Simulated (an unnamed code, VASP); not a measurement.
## One calculation of C, two programs

```
CELL_PARAMETERS angstrom
2.46981 0.00000 0.00000
-1.23491 2.13892 0.00000
0.00000 0.00000 2.41019
ATOMIC_POSITIONS crystal
C 0.33333 0.66667 0.50000
C 0.66667 0.33333 0.50000
```

Change from the starting cell: the structure that the rattled cell fell into.

Alike in both runs: task relaxation of cell and atoms; functional PBE; k mesh 6 × 6 × 8; occupations gaussian, width 0.1 eV; no spin polarisation.

|  | VASP | unnamed code |
| --- | --- | --- |
| version | VASP 6.6.1 | unnamed code |
| potentials or method | VASP PAW PBE potentials, release 64 (C) | scalar-relativistic, plane waves, PAW |
| plane-wave cutoff (eV) | 600 | 420 |
| valence electrons in the cell | 8 | 8 |

|  | VASP | unnamed code | unnamed code less VASP |
| --- | --- | --- | --- |
| gap on the k mesh at the Fermi level, each at its own relaxed structure (eV) | none | none | - |
| relaxed volume (Å³/atom) | 8.65 | 10.02 | +1.362 |
| relaxed length of the cell vector where the two differ most in proportion (Å) | 3.287 | 3.799 | +0.5115 |

A gap of «none» marks a metal or a gap that the smearing closes. One of these differences is far larger than is usual between the two programs; its cause wasn't traced.

The k mesh is coarse, so the values compare programs but aren't converged. Noted on VASP's run: the volume moved by over 15 %.

Run times:

|  | VASP | unnamed code |
| --- | --- | --- |
| wall time | not given | 23 s |
| run on | 1 core | 1 thread |
| processor | Intel Xeon 6975P-C (Granite Rapids) | Intel Xeon at 2.5 GHz (Skylake/Cascade Lake) |
| launch command | `mpirun -np 1 vasp_std > vasp.out` | `dft run input.yaml --threads 1 --pin off --max-ram 2560MiB --backend cpu --events-out ev --progress --plain --runs-dir out` |

Each time is that of a single run on a shared host, so it is rough. The unnamed code's time covers its whole relaxation, of 22 steps. The unnamed code was a development build.
